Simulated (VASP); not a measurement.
# GaP (F-43m) in VASP: further runs

GaP is run at these levels: PBE; tasks: single point, relaxation of cell and atoms.

All numbers are computed with VASP 6.6.1; they aren't measurements. Logs are shortened: lines on timing, memory, paths and dates and some standing lists are left out, and cuts for length are marked.

## (1) The cell of the first run

It takes space group F-43m (No. 216, cubic). The conventional cell has a = 5.506 Å, b = 5.506 Å, c = 5.506 Å, α = 90.00°, β = 90.00°, γ = 90.00°. Ga (site symmetry -43m) has 4 P at 2.38 Å within 3.1 Å. Within 3.1 Å of P (site symmetry -43m) lie 4 Ga at 2.38 Å.

## (2) Single point, PBE

Contents of INCAR:

```
SYSTEM = GaP
PREC = Accurate ; ENCUT = 520
EDIFF = 1E-6 ; ISMEAR = 0
SIGMA = 0.02 ; LREAL = .FALSE.
LASPH = .TRUE. ; NELM = 60
ALGO = Normal ; ISIF = 2
LWAVE = .FALSE. ; LCHARG = .FALSE.
GGA = PE ; NBANDS = 16
```

Contents of KPOINTS:

```
Automatic mesh
0
G
  8 8 8
  0 0 0
```

Contents of POSCAR:

```
GaP
1.0
    0.0000000000      2.7530073440      2.7530073440
    2.7530073440      0.0000000000      2.7530073440
    2.7530073440      2.7530073440      0.0000000000
Ga P
1 1
Direct
    0.0000000000      0.0000000000      0.0000000000
    0.7500000000      0.7500000000      0.7500000000
```

Potentials or basis: VASP PAW PBE potentials, release 64 (Ga_d, P).

On the command line:

```bash
> cat potpaw_PBE.64/Ga_d/POTCAR potpaw_PBE.64/P/POTCAR > POTCAR
> mpirun -np 1 vasp_std > vasp.out
```

OUTCAR:

```text
SYSTEM = GaP
   PREC = Accurate
   ENCUT = 520
   EDIFF = 1E-6
   ISMEAR = 0
   LREAL = .FALSE.
   LASPH = .TRUE.
   NELM = 60
   ISIF = 2
   GGA = PE

 ion  position               nearest neighbor table
   1  0.000  0.000  0.000-   2 2.38   2 2.38   2 2.38   2 2.38
   2  0.750  0.750  0.750-   1 2.38   1 2.38   1 2.38   1 2.38

  LATTYP: Found a face centered cubic cell.
 ALAT       =     5.5060146880

  Lattice vectors:

 A1 = (   0.0000000000,   2.7530073440,   2.7530073440)
 A2 = (   2.7530073440,   0.0000000000,   2.7530073440)
 A3 = (   2.7530073440,   2.7530073440,   0.0000000000)

Analysis of symmetry for initial positions (statically):
=====================================================================
 Subroutine PRICEL returns:
 Original cell was already a primitive cell.

 Routine SETGRP: Setting up the symmetry group for a
 face centered cubic supercell.

 Subroutine GETGRP returns: Found 24 space group operations
 (whereof 24 operations were pure point group operations)
 out of a pool of 48 trial point group operations.

The static configuration has the point symmetry T_d .

Analysis of symmetry for dynamics (positions and initial velocities):
=====================================================================
 Subroutine PRICEL returns:
 Original cell was already a primitive cell.

 Routine SETGRP: Setting up the symmetry group for a
 face centered cubic supercell.

 Subroutine GETGRP returns: Found 24 space group operations
 (whereof 24 operations were pure point group operations)
 out of a pool of 48 trial point group operations.

The dynamic configuration has the point symmetry T_d .

 Subroutine INISYM returns: Found 24 space group operations
 (whereof 24 operations are pure point group operations),
 and found     1 'primitive' translations

----------------------------------------------------------------------------------------

                                     Primitive cell

  volume of cell :      41.7304

  direct lattice vectors                    reciprocal lattice vectors
     0.000000000  2.753007344  2.753007344    -0.181619566  0.181619566  0.181619566
     2.753007344  0.000000000  2.753007344     0.181619566 -0.181619566  0.181619566
     2.753007344  2.753007344  0.000000000     0.181619566  0.181619566 -0.181619566

  length of vectors
     3.893340323  3.893340323  3.893340323     0.314574317  0.314574317  0.314574317

  position of ions in fractional coordinates (direct lattice)
     0.000000000  0.000000000  0.000000000
     0.750000000  0.750000000  0.750000000

  ion indices of the primitive-cell ions
   primitive index   ion index
                 1           1
                 2           2

----------------------------------------------------------------------------------------

 KPOINTS: Automatic mesh

Automatic generation of k-mesh.
 Grid dimensions read from file:
 generate k-points for:    8    8    8

 Generating k-lattice:

  Cartesian coordinates                     Fractional coordinates (reciprocal lattice)
    -0.022702446  0.022702446  0.022702446     0.125000000  0.000000000  0.000000000
     0.022702446 -0.022702446  0.022702446     0.000000000  0.125000000  0.000000000
     0.022702446  0.022702446 -0.022702446     0.000000000  0.000000000  0.125000000

  Length of vectors
     0.039321790  0.039321790  0.039321790

  Shift w.r.t. Gamma in fractional coordinates (k-lattice)
     0.000000000  0.000000000  0.000000000

 Subroutine IBZKPT returns following result:
 ===========================================

 Found     29 irreducible k-points:

 Following reciprocal coordinates:
            Coordinates               Weight
  0.000000  0.000000  0.000000      1.000000
  0.125000  0.000000  0.000000      8.000000
  0.250000  0.000000  0.000000      8.000000
  0.375000  0.000000  0.000000      8.000000
  0.500000  0.000000  0.000000      4.000000
  0.125000  0.125000  0.000000      6.000000
[... 16 lines left out ...]
  0.500000  0.250000  0.125000     48.000000
 -0.375000  0.250000  0.125000     24.000000
 [... further k-points ...]
   k-points           NKPTS =     29   k-points in BZ     NKDIM =     29   number of bands    NBANDS=     16
   number of dos      NEDOS =    301   number of ions     NIONS =      2
   total plane-waves  NPLWV =  27000
   dimension x,y,z NGX =    30 NGY =   30 NGZ =   30
   dimension x,y,z NGXF=    60 NGYF=   60 NGZF=   60
   ions per type =               1   1
   NGX,Y,Z   is equivalent  to a cutoff of  12.81, 12.81, 12.81 a.u.
   NGXF,Y,Z  is equivalent  to a cutoff of  25.62, 25.62, 25.62 a.u.
 SYSTEM =  GaP
   PREC   = accura    normal or accurate (medium, high low for compatibility)
   ISTART =      0    job   : 0-new  1-cont  2-samecut
   ICHARG =      2    charge: 1-file 2-atom 10-const
   ISPIN  =      1    spin polarized calculation?
   LNONCOLLINEAR =      F non collinear calculations
   LSORBIT =      F    spin-orbit coupling
   LASPH  =      T    aspherical Exc in radial PAW
   ENCUT  =  520.0 eV  38.22 Ry    6.18 a.u.   7.24  7.24  7.24*2*pi/ulx,y,z
   NELM   =     60;   NELMIN=  2; NELMDL= -5     # of ELM steps
   EDIFF  = 0.1E-05   stopping-criterion for ELM
   LREAL  =      F    real-space projection
   EDIFFG = 0.1E-04   stopping-criterion for IOM
   NSW    =      0    number of steps for IOM
   IBRION =     -1    ionic relax: 0-MD 1-quasi-New 2-CG
   NFREE  =      0    steps in history (QN), initial steepest desc. (CG)
   ISIF   =      2    stress and relaxation
   ISYM   =      2    0-nonsym 1-usesym 2-fastsym
   POTIM  = 0.5000    time-step for ionic-motion
   TEBEG  =    0.0;   TEEND  =   0.0 temperature during run
   PSTRESS=    0.0 pullay stress
   NELECT =      18.0000    total number of electrons
   NUPDOWN=      -1.0000    fix difference up-down
   EMIN   =  10.00;   EMAX   =-10.00  energy-range for DOS
   EFERMI =   0.00;   METHOD = LEGACY
   ISMEAR =     0;   SIGMA  =   0.02  broadening in eV -4-tet -1-fermi 0-gaus
   EFERMI_NEDOS =   21; number of points for ismear=-14 and -15
   IALGO  =     38    algorithm
   IMIX   =      4    mixing-type and parameters
     AMIX     =   0.40;   BMIX     =  1.00
     AMIX_MAG =   1.60;   BMIX_MAG =  1.00
  volume/ion in A,a.u.               =      20.87       140.81
  Fermi-wavevector in a.u.,A,eV,Ry     =   1.236939  2.337476 20.817161  1.530018
  Thomas-Fermi vector in A             =   2.371527
   LORBIT       =      0    0 simple, 1 ext, 2 COOP (PROOUT), +10 PAW based schemes
   GGA     = PE    functional components
   LHFCALC =     F    Hartree Fock is set to
   AEXX    =    0.0000 exact exchange contribution
   IVDW    =     0    specifies the selected vdW correction
   LEPSILON=     F    determine dielectric tensor
   LRPA    =     F    only Hartree local field effects (RPA)
 non-spin polarized calculation
 Gauss-broadening in eV      SIGMA  =   0.02
  energy-cutoff  :      520.00
  volume of cell :       41.73
 maximum number of plane-waves:      1158
 NGX is ok and might be reduce to    30
   NGX = 15   NGY = 15   NGZ = 15

 number of electron      18.0000003 magnetization

 Free energy of the ion-electron system (eV)
  ---------------------------------------------------
  ext. energy  EPLUGINS =         0.00000000
  ---------------------------------------------------
  free energy    TOTEN  =        -9.12558659 eV

  energy without entropy =       -9.12558659  energy(sigma->0) =       -9.12558659

 E-fermi :   4.5018     XC(G=0):  -9.6952

 val. band max:        4.3469329767   @ k =   0.0000   0.0000   0.0000
 cond. band min:       5.9227497087   @ k =   0.0000   0.0000   0.0000
 fundamental gap:      1.5758167320
 Fermi energy:         4.5018179266

 k-point     1 :       0.0000    0.0000    0.0000
  band No.  band energies     occupation
      1     -10.1560      2.00000
      2     -10.1560      2.00000
      3     -10.1560      2.00000
      4     -10.0652      2.00000
      5     -10.0652      2.00000
      6      -7.9203      2.00000
[... 8 lines left out ...]
     15      14.0918      0.00000
     16      14.0918      0.00000

 k-point     2 :       0.1250    0.0000    0.0000
  band No.  band energies     occupation
      1     -10.1677      2.00000
      2     -10.1517      2.00000
      3     -10.1517      2.00000
      4     -10.0653      2.00000
      5     -10.0653      2.00000
      6      -7.7260      2.00000
[... 8 lines left out ...]
     15      13.4862      0.00000
     16      13.9049      0.00000

 k-point     3 :       0.2500    0.0000    0.0000
  band No.  band energies     occupation
      1     -10.1941      2.00000
      2     -10.1427      2.00000
      3     -10.1427      2.00000
      4     -10.0641      2.00000
      5     -10.0641      2.00000
      6      -7.1758      2.00000
[... 8 lines left out ...]
     15      13.3022      0.00000
     16      14.1922      0.00000

 k-point     4 :       0.3750    0.0000    0.0000
  band No.  band energies     occupation
      1     -10.2183      2.00000
      2     -10.1357      2.00000
      3     -10.1357      2.00000
      4     -10.0607      2.00000
      5     -10.0607      2.00000
      6      -6.4130      2.00000
[... 8 lines left out ...]
     15      14.4574      0.00000
     16      14.4574      0.00000
[... 324 lines left out ...]
 k-point    22 :       0.3750    0.2500    0.1250
  band No.  band energies     occupation
      1     -10.2153      2.00000
      2     -10.1318      2.00000
      3     -10.1283      2.00000
      4     -10.0747      2.00000
      5     -10.0571      2.00000
      6      -6.7071      2.00000
[... 8 lines left out ...]
     15      15.3485      0.00000
     16      16.5746      0.00000

 k-point    23 :       0.5000    0.2500    0.1250
  band No.  band energies     occupation
      1     -10.2293      2.00000
      2     -10.1284      2.00000
      3     -10.1200      2.00000
      4     -10.0728      2.00000
      5     -10.0571      2.00000
      6      -5.9900      2.00000
[... 8 lines left out ...]
     15      15.7257      0.00000
     16      17.0435      0.00000

 k-point    24 :      -0.3750    0.2500    0.1250
  band No.  band energies     occupation
      1     -10.2344      2.00000
      2     -10.1279      2.00000
      3     -10.1171      2.00000
      4     -10.0696      2.00000
      5     -10.0586      2.00000
      6      -5.5640      2.00000
[... 8 lines left out ...]
     15      16.2400      0.00000
     16      16.6810      0.00000

 [... further k-points ...]
[... 5 lines left out ...]
  --------------------------------------------------------------------------------------
  -------------------------------------------------------------------------------------
  Total       -0.0168782     -0.0168782     -0.0168782      0.0000000      0.0000000     -0.0000000
  in kB       -0.6480154     -0.6480154     -0.6480154      0.0000000      0.0000000     -0.0000000
  external PRESSURE =      -0.6480154 kB  Pullay stress =       0.0000000 kB

 VOLUME and BASIS-vectors are now :
 -----------------------------------------------------------------------------
  energy-cutoff  :      520.00
  volume of cell :       41.73
      direct lattice vectors                 reciprocal lattice vectors
     0.000000000  2.753007344  2.753007344    -0.181619566  0.181619566  0.181619566
     2.753007344  0.000000000  2.753007344     0.181619566 -0.181619566  0.181619566
     2.753007344  2.753007344  0.000000000     0.181619566  0.181619566 -0.181619566

 POSITION                                       TOTAL-FORCE (eV/Angst)
 -----------------------------------------------------------------------------------
      0.00000      0.00000      0.00000         0.000000     -0.000000     -0.000000
      4.12951      4.12951      4.12951        -0.000000      0.000000      0.000000
 -----------------------------------------------------------------------------------
    total drift:                               -0.000002     -0.000002     -0.000002

  FREE ENERGIE OF THE ION-ELECTRON SYSTEM (eV)
  ---------------------------------------------------
  free  energy   TOTEN  =        -9.1255865895 eV

  energy  without entropy=       -9.1255865895  energy(sigma->0) =       -9.12558659
```

Run time: 14 s. Hardware: 1 thread of Intel Xeon Platinum 8488C (Sapphire Rapids), shared host; peak memory 0.17 GiB.

What came out:

```yaml
Free_energy: -9.1256 eV
Pressure: -0.1 GPa
Band_gap_on_the_k_mesh: 1.58 eV
```

A k mesh can miss the band edges.

## (3) Relaxation of cell and atoms, PBE

This run uses another cell than the first one, of 21.06 Å³/atom.

Contents of INCAR:

```
ALGO = Normal
EDIFF = 1E-6
EDIFFG = -0.01
ENCUT = 600
GGA = PE
IBRION = 2
ISIF = 3
ISMEAR = 0
LASPH = True
LCHARG = False
LREAL = False
LWAVE = False
NELM = 100
NSW = 80
PREC = Accurate
SIGMA = 0.02
```

Contents of KPOINTS:

```
k-points
0
Gamma
  8 8 8
```

Contents of POSCAR:

```
GaP
1.0
    0.0000000000      2.7615913241      2.7615913241
    2.7615913241      0.0000000000      2.7615913241
    2.7615913241      2.7615913241      0.0000000000
Ga P
1 1
Direct
    0.0000000000      0.0000000000      0.0000000000
    0.7500000000      0.7500000000      0.7500000000
```

Potentials or basis: VASP PAW PBE potentials, release 64 (Ga_d, P).

On the command line:

```bash
> cat potpaw_PBE.64/Ga_d/POTCAR potpaw_PBE.64/P/POTCAR > POTCAR
> mpirun -np 1 vasp_std > vasp.out
```

Wall time 34 s (1 thread of Intel Xeon Platinum 8488C (Sapphire Rapids), shared host); peak memory 0.19 GiB.

Results (log left out):

| Quantity | Value |
| --- | --- |
| Free energy | -9.1255 eV |
| Relaxed volume | 20.86 Å³/atom |
| Relaxed cell | a = 3.893 Å, b = 3.893 Å, c = 3.893 Å, α = 60.00°, β = 60.00°, γ = 60.00° |
| Space group after relaxing (to 0.1 Å) | F-43m (No. 216) |
| Energy gained by relaxing | 0.5 meV/atom |
| Ionic steps | 3 |
| Pressure after relaxing | -0.1 GPa |
| Band gap on the k mesh | 1.58 eV |

Step by step:
```
step  energy change (eV)  largest force (eV/Å)  pressure (GPa)  volume (Å³)
   1              0.0000                0.0000           -0.77        42.12
   2             -0.0007                0.0000            0.45        41.51
   3             -0.0009                0.0000           -0.05        41.72
```

Final structure:
```yaml
crystal:
  lattice:
    - [0.00000, 2.75283, 2.75283]
    - [2.75283, 0.00000, 2.75283]
    - [2.75283, 2.75283, 0.00000]
  atoms:
    - { symbol: Ga, position: [0.00000, 0.00000, 0.00000] }
    - { symbol: P, position: [0.75000, 0.75000, 0.75000] }
```

Levels at points of the mesh, in eV from the valence-band top:
| k point | band 6 | band 7 | band 8 | band 9 | band 10 | band 11 | band 12 | band 13 |
| --- | --- | --- | --- | --- | --- | --- | --- | --- |
| (0.00, 0.00, 0.00) | -12.27 | 0.00 | 0.00 | 0.00 | 1.58 | 3.90 | 3.90 | 3.90 |
| (0.50, 0.00, 0.00) | -10.30 | -6.46 | -1.07 | -1.07 | 1.58 | 4.73 | 4.73 | 8.23 |
| (0.50, 0.50, 0.00) | -9.44 | -6.61 | -2.58 | -2.58 | 1.72 | 1.85 | 10.37 | 10.37 |

A k mesh can miss the band edges.
